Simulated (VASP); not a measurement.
A run of VASP 6.6.1 is set up as follows.

INCAR

```
PREC = Accurate
ENCUT = 400
EDIFF = 1E-8
ISMEAR = -1
SIGMA = 0.05
LREAL = F
LASPH = T
NELM = 120
ALGO = Normal
ISIF = 2
LWAVE = F
LCHARG = F
GGA = CA
LEFG = T
NBANDS = 18
GGA_COMPAT = F
```

Contents of KPOINTS:

```
Automatic mesh
0
Gamma
  8 8 8
```

POSCAR

```
SrTl
1.0
    4.0320000000      0.0201600000      0.0201600000
    0.0201600000      4.0320000000      0.0201600000
    0.0201600000      0.0201600000      4.0320000000
Sr Tl
1 1
Direct
    0.0000000000      0.0000000000      0.0000000000
    0.5000000000      0.5000000000      0.5000000000
```

Potentials or basis: VASP PAW LDA potentials, release 64 (Sr_sv, Tl_d).

Launch:

```sh
$ cat potpaw_LDA.64/Sr_sv/POTCAR potpaw_LDA.64/Tl_d/POTCAR > POTCAR
$ mpirun -np 1 vasp_std > vasp.out
```

Q: Estimate the band gap on the k mesh.

A: Zero (an odd number of electrons rules out a gap without spin polarisation).

Q: What does it give for the pressure?

A: -1.8 GPa.

Stress tensor (GPa, compression positive):
```
-1.79 -0.20 -0.20
-0.20 -1.79 -0.20
-0.20 -0.20 -1.79
```

Caveat: the cell differs from its parent crystal (equal xy, yz and zx shear strains of +1 %); without QUAD_EFG the Cq values of the log hold for a quadrupole moment of 1 mb, not for the nuclei; spin-orbit coupling is left out, which moves the levels of the heavy elements.

The VASP run behind this (2 atoms in its input) took 24 s of wall time on one MPI rank of Intel Xeon 8481C. The host was shared with other jobs, which can slow a run.
